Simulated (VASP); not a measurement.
# TiAl3 (I4/mmm) in VASP: a series of runs

The runs below take TiAl3 through single point, with PBE, r2SCAN.

Everything below comes from runs of VASP 6.6.1. Logs are shortened: lines on timing, memory, paths and dates and some standing lists are left out, and cuts for length are marked.

**1. The cell of the first run**

The structure is tetragonal, space group I4/mmm (No. 139). Conventional cell: a = 3.845 Å, b = 3.845 Å, c = 8.622 Å, α = 90.00°, β = 90.00°, γ = 90.00°. Within 3.6 Å of Ti (site symmetry 4/mmm) lie 12 Al at 2.72 to 2.89 Å. Al (site symmetry 4/mmm) has 4 Ti at 2.72 Å and 8 Al at 2.89 Å within 3.6 Å. Within 3.6 Å of Al (site symmetry -4m2) lie 8 Al at 2.72 to 2.89 Å and 4 Ti at 2.89 Å.

**2. Single point, PBE**

Input file INCAR:

```
PREC     = Accurate       # precision mode
ENCUT    = 500            # plane-wave cutoff, eV
EDIFF    = 1E-6           # SCF threshold, eV
ISMEAR   = 0              # smearing method
SIGMA    = 0.1            # smearing width, eV
LREAL    = F              # projectors in reciprocal space
LASPH    = T              # aspherical terms in the spheres
NELM     = 120            # most SCF steps
ALGO     = Normal         # electronic algorithm
ISIF     = 2              # what is computed and relaxed
LWAVE    = F              # write WAVECAR
LCHARG   = T              # write CHGCAR
GGA      = PE             # functional
LELF     = T              # ELF
LVHAR    = T            
NBANDS   = 18             # bands
GGA_COMPAT= F
```

Input file KPOINTS:

```
regular mesh
0
Gamma
  16 16 16
```

Input file POSCAR:

```
TiAl3
1.0
   -1.9225789803      1.9225789803      4.3111351100
    1.9225789803     -1.9225789803      4.3111351100
    1.9225789803      1.9225789803     -4.3111351100
Ti Al
1 3
Direct
    0.0000000000      0.0000000000      0.0000000000
    0.5000000000      0.5000000000      0.0000000000
    0.7500000000      0.2500000000      0.5000000000
    0.2500000000      0.7500000000      0.5000000000
```

Potentials or basis: VASP PAW PBE potentials, release 64 (Ti_sv, Al).

On the command line:

```
cat potpaw_PBE.64/Ti_sv/POTCAR potpaw_PBE.64/Al/POTCAR > POTCAR
mpirun -np 1 vasp_std > vasp.out
```

OUTCAR:

```text
PREC = Accurate
   ENCUT = 500
   EDIFF = 1E-6
   ISMEAR = 0
   LREAL = F
   LASPH = T
   NELM = 120
   ISIF = 2
   GGA = PE

 ion  position               nearest neighbor table
   1  0.000  0.000  0.000-   2 2.72   2 2.72   2 2.72   2 2.72   4 2.89   3 2.89   4 2.89   4 2.89
                             3 2.89   3 2.89   4 2.89   3 2.89
   2  0.500  0.500  0.000-   1 2.72   1 2.72   1 2.72   1 2.72   4 2.89   3 2.89   4 2.89   3 2.89
                             4 2.89   4 2.89   3 2.89   3 2.89
   3  0.750  0.250  0.500-   4 2.72   4 2.72   4 2.72   4 2.72   2 2.89   1 2.89   2 2.89   1 2.89
                             2 2.89   2 2.89   1 2.89   1 2.89
   4  0.250  0.750  0.500-   3 2.72   3 2.72   3 2.72   3 2.72   2 2.89   1 2.89   2 2.89   2 2.89
                             1 2.89   1 2.89   2 2.89   1 2.89

  LATTYP: Found a body centered tetragonal cell.
 ALAT       =     3.8451579606
 C/A-ratio  =     2.2423708748

  Lattice vectors:

 A1 = (  -1.9225789803,   1.9225789803,   4.3111351100)
 A2 = (   1.9225789803,  -1.9225789803,   4.3111351100)
 A3 = (   1.9225789803,   1.9225789803,  -4.3111351100)

Analysis of symmetry for initial positions (statically):
=====================================================================
 Subroutine PRICEL returns:
 Original cell was already a primitive cell.

 Routine SETGRP: Setting up the symmetry group for a
 body centered tetragonal supercell.

 Subroutine GETGRP returns: Found 16 space group operations
 (whereof 16 operations were pure point group operations)
 out of a pool of 16 trial point group operations.

The static configuration has the point symmetry D_4h.

Analysis of symmetry for dynamics (positions and initial velocities):
=====================================================================
 Subroutine PRICEL returns:
 Original cell was already a primitive cell.

 Routine SETGRP: Setting up the symmetry group for a
 body centered tetragonal supercell.

 Subroutine GETGRP returns: Found 16 space group operations
 (whereof 16 operations were pure point group operations)
 out of a pool of 16 trial point group operations.

The dynamic configuration has the point symmetry D_4h.

 Subroutine INISYM returns: Found 16 space group operations
 (whereof 16 operations are pure point group operations),
 and found     1 'primitive' translations

----------------------------------------------------------------------------------------

                                     Primitive cell

  volume of cell :      63.7412

  direct lattice vectors                    reciprocal lattice vectors
    -1.922578980  1.922578980  4.311135110     0.000000000  0.260067339  0.115978736
     1.922578980 -1.922578980  4.311135110     0.260067339  0.000000000  0.115978736
     1.922578980  1.922578980 -4.311135110     0.260067339  0.260067339  0.000000000

  length of vectors
     5.096911399  5.096911399  5.096911399     0.284756191  0.284756191  0.367790758

  position of ions in fractional coordinates (direct lattice)
     0.000000000  0.000000000  0.000000000
     0.500000000  0.500000000  0.000000000
     0.750000000  0.250000000  0.500000000
     0.250000000  0.750000000  0.500000000

  ion indices of the primitive-cell ions
   primitive index   ion index
                 1           1
                 2           2
                 3           3
                 4           4

----------------------------------------------------------------------------------------

 KPOINTS: regular mesh

Automatic generation of k-mesh.
 Grid dimensions read from file:
 generate k-points for:   16   16   16

 Generating k-lattice:

  Cartesian coordinates                     Fractional coordinates (reciprocal lattice)
     0.000000000  0.016254209  0.007248671     0.062500000 -0.000000000  0.000000000
     0.016254209  0.000000000  0.007248671    -0.000000000  0.062500000  0.000000000
     0.016254209  0.016254209  0.000000000     0.000000000  0.000000000  0.062500000

  Length of vectors
     0.017797262  0.017797262  0.022986922

  Shift w.r.t. Gamma in fractional coordinates (k-lattice)
     0.000000000  0.000000000  0.000000000

 Subroutine IBZKPT returns following result:
 ===========================================

 Found    349 irreducible k-points:

 Following reciprocal coordinates:
            Coordinates               Weight
  0.000000  0.000000  0.000000      1.000000
  0.062500  0.000000  0.000000      8.000000
  0.125000  0.000000  0.000000      8.000000
  0.187500  0.000000 -0.000000      8.000000
  0.250000  0.000000  0.000000      8.000000
  0.312500  0.000000  0.000000      8.000000
[... 16 lines left out ...]
 -0.125000  0.062500  0.000000     16.000000
 -0.062500  0.062500  0.000000      4.000000
 [... further k-points ...]
   k-points           NKPTS =    349   k-points in BZ     NKDIM =    349   number of bands    NBANDS=     18
   number of dos      NEDOS =    301   number of ions     NIONS =      4
   total plane-waves  NPLWV =  64000
   dimension x,y,z NGX =    40 NGY =   40 NGZ =   40
   dimension x,y,z NGXF=    80 NGYF=   80 NGZF=   80
   ions per type =               1   3
   NGX,Y,Z   is equivalent  to a cutoff of  13.05, 13.05, 13.05 a.u.
   NGXF,Y,Z  is equivalent  to a cutoff of  26.09, 26.09, 26.09 a.u.
 SYSTEM =  unknown system
   PREC   = accura    normal or accurate (medium, high low for compatibility)
   ISTART =      0    job   : 0-new  1-cont  2-samecut
   ICHARG =      2    charge: 1-file 2-atom 10-const
   ISPIN  =      1    spin polarized calculation?
   LNONCOLLINEAR =      F non collinear calculations
   LSORBIT =      F    spin-orbit coupling
   LASPH  =      T    aspherical Exc in radial PAW
   ENCUT  =  500.0 eV  36.75 Ry    6.06 a.u.   9.29  9.29  9.29*2*pi/ulx,y,z
   NELM   =    120;   NELMIN=  2; NELMDL= -5     # of ELM steps
   EDIFF  = 0.1E-05   stopping-criterion for ELM
   LREAL  =      F    real-space projection
   EDIFFG = 0.1E-04   stopping-criterion for IOM
   NSW    =      0    number of steps for IOM
   IBRION =     -1    ionic relax: 0-MD 1-quasi-New 2-CG
   NFREE  =      0    steps in history (QN), initial steepest desc. (CG)
   ISIF   =      2    stress and relaxation
   ISYM   =      2    0-nonsym 1-usesym 2-fastsym
   POTIM  = 0.5000    time-step for ionic-motion
   TEBEG  =    0.0;   TEEND  =   0.0 temperature during run
   PSTRESS=    0.0 pullay stress
   NELECT =      21.0000    total number of electrons
   NUPDOWN=      -1.0000    fix difference up-down
   EMIN   =  10.00;   EMAX   =-10.00  energy-range for DOS
   EFERMI =   0.00;   METHOD = LEGACY
   ISMEAR =     0;   SIGMA  =   0.10  broadening in eV -4-tet -1-fermi 0-gaus
   EFERMI_NEDOS =   21; number of points for ismear=-14 and -15
   IALGO  =     38    algorithm
   IMIX   =      4    mixing-type and parameters
     AMIX     =   0.40;   BMIX     =  1.00
     AMIX_MAG =   1.60;   BMIX_MAG =  1.00
  volume/ion in A,a.u.               =      15.94       107.54
  Fermi-wavevector in a.u.,A,eV,Ry     =   1.130684  2.136683 17.394319  1.278446
  Thomas-Fermi vector in A             =   2.267381
   LORBIT       =      0    0 simple, 1 ext, 2 COOP (PROOUT), +10 PAW based schemes
   GGA     = PE    functional components
   LHFCALC =     F    Hartree Fock is set to
   AEXX    =    0.0000 exact exchange contribution
   IVDW    =     0    specifies the selected vdW correction
   LEPSILON=     F    determine dielectric tensor
   LRPA    =     F    only Hartree local field effects (RPA)
 non-spin polarized calculation
 Gauss-broadening in eV      SIGMA  =   0.10
  energy-cutoff  :      500.00
  volume of cell :       63.74
 maximum number of plane-waves:      1637
 NGX is ok and might be reduce to    40

 number of electron      21.0000000 magnetization

 Free energy of the ion-electron system (eV)
  ---------------------------------------------------
  ext. energy  EPLUGINS =         0.00000000
  ---------------------------------------------------
  free energy    TOTEN  =       -20.66536961 eV

  energy without entropy =      -20.65661585  energy(sigma->0) =      -20.66099273

 E-fermi :   8.1768     XC(G=0): -10.7182

 val. band max:        8.1713892807   @ k =  -0.3750   0.5000   0.2500
 cond. band min:       8.1834815808   @ k =   0.3750   0.1875  -0.0000
 fundamental gap:      0.0120923001
 Fermi energy:         8.1767748158

 k-point     1 :       0.0000    0.0000    0.0000
  band No.  band energies     occupation
      1     -48.3291      2.00000
      2     -24.6413      2.00000
      3     -24.6413      2.00000
      4     -24.5627      2.00000
      5      -1.8568      2.00000
      6       5.3151      2.00000
[... 10 lines left out ...]
     17      11.9114      0.00000
     18      11.9114      0.00000

 k-point     2 :       0.0625    0.0000    0.0000
  band No.  band energies     occupation
      1     -48.3290      2.00000
      2     -24.6422      2.00000
      3     -24.6412      2.00000
      4     -24.5626      2.00000
      5      -1.8085      2.00000
      6       5.0556      2.00000
[... 10 lines left out ...]
     17      11.9256      0.00000
     18      12.2155      0.00000

 k-point     3 :       0.1250    0.0000    0.0000
  band No.  band energies     occupation
      1     -48.3289      2.00000
      2     -24.6450      2.00000
      3     -24.6410      2.00000
      4     -24.5625      2.00000
      5      -1.6642      2.00000
      6       4.7259      2.00000
[... 10 lines left out ...]
     17      11.9894      0.00000
     18      12.9037      0.00000

 k-point     4 :       0.1875    0.0000   -0.0000
  band No.  band energies     occupation
      1     -48.3287      2.00000
      2     -24.6492      2.00000
      3     -24.6407      2.00000
      4     -24.5623      2.00000
      5      -1.4256      2.00000
      6       4.3766      2.00000
[... 375 lines left out ...]
      4     -24.5621      2.00000
      5      -1.4247      2.00000
      6       4.6878      2.00000
[... 10 lines left out ...]
     17      12.3083      0.00000
     18      13.6762      0.00000

 k-point    23 :      -0.1250    0.0625    0.0000
  band No.  band energies     occupation
      1     -48.3288      2.00000
      2     -24.6450      2.00000
      3     -24.6420      2.00000
      4     -24.5623      2.00000
      5      -1.6477      2.00000
      6       5.0952      2.00000
[... 10 lines left out ...]
     17      12.1627      0.00000
     18      12.9548      0.00000

 k-point    24 :      -0.0625    0.0625    0.0000
  band No.  band energies     occupation
      1     -48.3289      2.00000
      2     -24.6422      2.00000
      3     -24.6421      2.00000
      4     -24.5625      2.00000
      5      -1.7761      2.00000
      6       5.3832      2.00000
[... 10 lines left out ...]
     17      12.0546      0.00000
     18      12.3198      0.00000

 [... further k-points ...]
[... 5 lines left out ...]
  --------------------------------------------------------------------------------------
  -------------------------------------------------------------------------------------
  Total       -0.0334435     -0.0334435     -0.0418612      0.0000000     -0.0000000      0.0000000
  in kB       -0.8406250     -0.8406250     -1.0522088      0.0000000     -0.0000000      0.0000000
  external PRESSURE =      -0.9111529 kB  Pullay stress =       0.0000000 kB

 VOLUME and BASIS-vectors are now :
 -----------------------------------------------------------------------------
  energy-cutoff  :      500.00
  volume of cell :       63.74
      direct lattice vectors                 reciprocal lattice vectors
    -1.922578980  1.922578980  4.311135110     0.000000000  0.260067339  0.115978736
     1.922578980 -1.922578980  4.311135110     0.260067339  0.000000000  0.115978736
     1.922578980  1.922578980 -4.311135110     0.260067339  0.260067339  0.000000000

 POSITION                                       TOTAL-FORCE (eV/Angst)
 -----------------------------------------------------------------------------------
      0.00000      0.00000      0.00000         0.000000      0.000000      0.000000
      0.00000      0.00000      4.31114         0.000000      0.000000      0.000000
      0.00000      1.92258      2.15557        -0.000000      0.000000     -0.000000
      1.92258      0.00000      2.15557        -0.000000     -0.000000     -0.000000
 -----------------------------------------------------------------------------------
    total drift:                               -0.000000     -0.000000      0.000000

  FREE ENERGIE OF THE ION-ELECTRON SYSTEM (eV)
  ---------------------------------------------------
  free  energy   TOTEN  =       -20.6653696073 eV

  energy  without entropy=      -20.6566158461  energy(sigma->0) =      -20.66099273
```

Run time: 14 min. Hardware: 1 thread of Oxide Virtual Turin-like, shared host; peak memory 0.47 GiB.

Results:

```yaml
Free_energy: -20.6654 eV
Pressure: -0.1 GPa
Band_gap_on_the_k_mesh: zero (an odd number of electrons rules out a gap without spin polarisation)
```

**3. Single point, r2SCAN**

POSCAR is that of step 2.

Input file INCAR.step1:

```
SYSTEM = TiAl3
PREC = Accurate
ENCUT = 550
ISMEAR = 0
SIGMA = 0.15
LREAL = .FALSE.
LASPH = .TRUE.
NELM = 120
NBANDS = 18
GGA = PE
ALGO = Normal
EDIFF = 1E-5
LWAVE = .TRUE.
LCHARG = .FALSE.
GGA_COMPAT = .FALSE.
```

Input file INCAR.step2:

```
SYSTEM = TiAl3
PREC = Accurate
ENCUT = 550
EDIFF = 1E-6
ISMEAR = 0
SIGMA = 0.15
LREAL = .FALSE.
LASPH = .TRUE.
NELM = 120
ALGO = Normal
ISIF = 2
LWAVE = .FALSE.
LCHARG = .FALSE.
METAGGA = R2SCAN
LMIXTAU = .TRUE.
NBANDS = 18
ISTART = 1
GGA_COMPAT = .FALSE.
```

Input file KPOINTS:

```
regular mesh
0
G
  14 14 14
  0 0 0
```

Potentials or basis: VASP PAW PBE potentials, release 64 (Ti_sv, Al).

On the command line:

```
cat potpaw_PBE.64/Ti_sv/POTCAR potpaw_PBE.64/Al/POTCAR > POTCAR
cp INCAR.step1 INCAR
mpirun -np 1 vasp_std > vasp.out
cp INCAR.step2 INCAR
mpirun -np 1 vasp_std > vasp.out
```

It took 45 min on 1 thread of Oxide Virtual Turin-like, shared host; peak memory 0.43 GiB.

The run converged. Its results:

| Property | Result |
| --- | --- |
| Free energy | -34.9077 eV |
| Pressure | -2.1 GPa |
| Band gap on the k mesh | zero (an odd number of electrons rules out a gap without spin polarisation) |

Stress tensor (GPa, compression positive):
```
-2.00  0.00  0.00
 0.00 -2.00  0.00
 0.00  0.00 -2.23
```

Levels at points of the mesh, in eV from the Fermi level:
| k point | band 9 | band 10 | band 11 | band 12 | band 13 | band 14 |
| --- | --- | --- | --- | --- | --- | --- |
| (0.00, 0.00, 0.00) | -1.30 | -1.30 | 0.84 | 1.71 | 1.71 | 2.18 |
| (0.50, 0.00, 0.00) | -1.14 | -0.26 | 0.56 | 2.02 | 2.12 | 2.85 |
| (0.50, 0.50, 0.00) | -3.01 | -2.35 | -1.04 | 1.90 | 2.19 | 2.72 |
| (0.50, 0.50, 0.50) | -1.06 | -0.28 | 0.77 | 0.77 | 0.96 | 3.18 |

Caveat: the PAW data sets were made with another functional, which shifts forces and pressure a little.
